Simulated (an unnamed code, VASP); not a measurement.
# One calculation of NiO, two programs

INCAR

```
SYSTEM = NiO
  PREC = Accurate
  ENCUT = 700
  EDIFF = 1E-6
  ISMEAR = 0
  SIGMA = 0.05
  LREAL = .False.
  LASPH = .True.
  NELM = 200
  ALGO = Normal
  ISIF = 2
  LWAVE = .False.
  LCHARG = .False.
  ISPIN = 2
  MAGMOM = 1.86 -1.86 0 0
  LORBIT = 11
  LMAXMIX = 4
  LDAU = .True.
  LDAUTYPE = 2
  LDAUL = 2 -1
  LDAUU = 7 0
  LDAUJ = 0 0
  LDAUPRINT = 1
  GGA = PE
  NBANDS = 36
  GGA_COMPAT = .False.
```

File KPOINTS:

```
regular mesh
0
Gamma
  8 8 8
  0 0 0
```

File POSCAR:

```
NiO
1.0
    0.0000000000      2.0913095100      2.0913095100
    2.0913095100      0.0000000000      2.0913095100
    4.1826190200      4.1826190200      0.0000000000
Ni O
2 2
Direct
    0.0000000000      0.0000000000      0.0000000000
    0.0000000000      0.0000000000      0.5000000000
    0.5000000000      0.5000000000      0.2500000000
    0.5000000000      0.5000000000      0.7500000000
```

Input for the unnamed code:

```yaml
crystal:
  lattice:
    - [0.0, 2.09130951, 2.09130951]
    - [2.09130951, 0.0, 2.09130951]
    - [4.18261902, 4.18261902, 0.0]
  atoms:
    - { symbol: Ni, position: [0.0, 0.0, 0.0], spin: 2.0 }
    - { symbol: O, position: [0.5, 0.5, 0.25] }
    - { symbol: Ni, position: [0.0, 0.0, 0.5], spin: -2.0 }
    - { symbol: O, position: [0.5, 0.5, 0.75] }
basis:
  ecutwfc: 420
  ecutrho_ratio: 4
kpoints:
  mp_grid: { grid: [8, 8, 8] }
hamiltonian:
  xc: pbe
  hubbard:
    sites:
      - { site: 0, l: d, u_eff: 7.0, starting_ns: [{ spin: up, occupation_matrix: s0up }, { spin: down, occupation_matrix: s0down }] }
      - { site: 2, l: d, u_eff: 7.0, starting_ns: [{ spin: up, occupation_matrix: s2up }, { spin: down, occupation_matrix: s2down }] }
    occupation_matrices:
      s0up:
        matrix:
          - [0.97, 0.0, 0.0, 0.0, 0.0]
          - [0.0, 0.97, 0.0, 0.0, 0.0]
          - [0.0, 0.0, 0.97, 0.0, 0.0]
          - [0.0, 0.0, 0.0, 0.97, 0.0]
          - [0.0, 0.0, 0.0, 0.0, 0.97]
      s0down:
        matrix:
          - [0.02, 0.0, 0.0, 0.0, 0.0]
          - [0.0, 0.97, 0.0, 0.0, 0.0]
          - [0.0, 0.0, 0.97, 0.0, 0.0]
          - [0.0, 0.0, 0.0, 0.02, 0.0]
          - [0.0, 0.0, 0.0, 0.0, 0.97]
      s2up:
        matrix:
          - [0.02, 0.0, 0.0, 0.0, 0.0]
          - [0.0, 0.97, 0.0, 0.0, 0.0]
          - [0.0, 0.0, 0.97, 0.0, 0.0]
          - [0.0, 0.0, 0.0, 0.02, 0.0]
          - [0.0, 0.0, 0.0, 0.0, 0.97]
      s2down:
        matrix:
          - [0.97, 0.0, 0.0, 0.0, 0.0]
          - [0.0, 0.97, 0.0, 0.0, 0.0]
          - [0.0, 0.0, 0.97, 0.0, 0.0]
          - [0.0, 0.0, 0.0, 0.97, 0.0]
          - [0.0, 0.0, 0.0, 0.0, 0.97]
    ns_hold: { iters: 10 }
scf:
  occupations: { method: gaussian, width: 0.05 }
  lower_state_search: "off"
  max_iter: 150
output:
  forces: true
  stress: true
  eigenvalues: true
  populations: true
  hubbard: { sites: [{ site: 0, l: d }, { site: 2, l: d }] }
  write_density: true
  write_potential: true
  elf: true
  volumetric_format: npy
magnetization:
  spin_polarized: true
```

Alike in both runs: task single point; functional PBE; k mesh 8 × 8 × 8; occupations gaussian, width 0.05 eV; collinear spin; Hubbard terms Ni d U = 7.0 eV.

|  | VASP | unnamed code |
| --- | --- | --- |
| version | VASP 6.6.1 | unnamed code |
| potentials or method | VASP PAW PBE potentials, release 64 (Ni_sv_GW, O) | scalar-relativistic, plane waves, PAW |
| plane-wave cutoff (eV) | 700 | 420 |
| valence electrons in the cell | 48 | 48 |

The unnamed code gave:

* gap on the k mesh at the Fermi level (eV): 3.13
* least direct gap on the mesh (eV): 3.93
* pressure (GPa): 10.8
* net moment per atom (μB): 0.00
* size of the moment on the site where the two differ most (μB): 1.69

Which values does VASP return?

gap on the k mesh at the Fermi level (eV): 3.19; least direct gap on the mesh (eV): 3.88; pressure (GPa): 8.1; net moment per atom (μB): 0.00; size of the moment on the site where the two differ most (μB): 1.76.

Site moments also hang on the region over which each program counts them. The programs project onto different local orbitals, so the same U acts differently, and such runs can settle in different states.

How long it took:

|  | unnamed code | VASP |
| --- | --- | --- |
| wall time | 8.2 s | not given |
| run on | 2 threads | 1 core |
| processor | Arm Neoverse V2 | Intel Xeon Platinum 8488C (Sapphire Rapids) |
| launch command | `dft run input.yaml --threads 2 --pin off --max-ram 3072MiB --backend cpu --events-out ev --progress --plain --runs-dir out` | `mpirun -np 1 vasp_std > vasp.out` |

Each run was timed once on a shared host, so it is rough. A time includes anything else that the run computed. The unnamed code was a development build. These times show the scale of the cost.
